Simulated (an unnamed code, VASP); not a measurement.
# One calculation of HfO2, two programs

```
Hf O
1.0
     3.17334    0.00000    0.00000
    -1.58667    2.68116    0.00000
     0.00000    0.00000   29.68409
Hf O
1 2
Direct
  0.33294 0.66589 0.30319
  0.66686 0.33372 0.34185
  0.66686 0.33372 0.26453
```

Change from the starting cell: uniaxial_x strain +2.5%.

Alike in both runs: task single point; functional HSE06; k mesh 6 × 6 × 1; no spin polarisation.

```csv
,VASP,unnamed code
version,VASP 6.6.1,unnamed code
potentials or method,"VASP PAW PBE potentials, release 64 (Hf_pv, O)","plane waves, PAW"
plane-wave cutoff (eV),520,420
occupations,"gaussian, width 0.01 eV",fixed
valence electrons in the cell,22,38
```

The unnamed code gave:

```
gap on the k mesh at the Fermi level (eV) : 3.48
rms of the force components (eV/Å)        : 0.092
```

Estimate VASP's values.

gap on the k mesh at the Fermi level (eV): 3.42; rms of the force components (eV/Å): 0.187.

Atom by atom the forces differ by 0.095 eV/Å (rms over components). VASP's potentials hold 22 valence electrons a cell and the unnamed code's 38, so a difference there can come from the potentials and not from the codes. The unnamed code's warnings: stress exchange threshold loose, stress scf threshold loose, xc potential rough in thin density.

Spin-orbit coupling is off throughout.

How long it took:

- unnamed code: 41 s of wall time on 1 NVIDIA H100 GPU, with 2 threads of an AMD EPYC 7R13 (Zen 3).

Each run was timed once on a shared host, so it is rough. A time includes anything else that the run computed. The unnamed code was a development build.
